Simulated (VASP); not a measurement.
Here is a VASP 6.6.1 calculation.

Contents of INCAR:

```
PREC = Accurate ; ENCUT = 520
EDIFF = 1E-6 ; ISMEAR = 0
SIGMA = 0.02 ; LREAL = False
LASPH = True ; NELM = 120
ALGO = Normal ; ISIF = 2
LWAVE = False ; LCHARG = False
LDIPOL = True ; IDIPOL = 3
DIPOL = 0.5 0.5 0.500 ; GGA = PE
NBANDS = 16 ; GGA_COMPAT = False
NELMDL = -8
```

KPOINTS

```
Automatic mesh
0
Gamma
  9 9 1
```

POSCAR

```
ZnO
1.0
    3.3670000000      0.0000000000      0.0000000000
   -1.6835000000      2.9159075345      0.0000000000
    0.0000000000      0.0000000000     28.0000000000
Zn O
1 1
Direct
    0.3333333333      0.6666666667      0.5153035714
    0.6666666667      0.3333333333      0.4846964286
```

Potentials or basis: VASP PAW PBE potentials, release 64 (Zn, O).

The run is started by

```console
$ cat potpaw_PBE.64/Zn/POTCAR potpaw_PBE.64/O/POTCAR > POTCAR
$ mpirun -np 1 vasp_std > vasp.out
```

Task: Predict the band gap on the k mesh.

Result: 0.87 eV.

Task: What does it give for the largest force?

Result: 3.415 eV/Å.

Forces on the atoms (eV/Å):
```
Zn   0.000  0.000 -3.415
O    0.000  0.000  3.415
```

Timing: the PBE single point behind this (2 atoms in its input) took 2.1 min of wall time on one MPI rank of Intel Xeon 8481C. The host was shared with other jobs, which can slow a run.
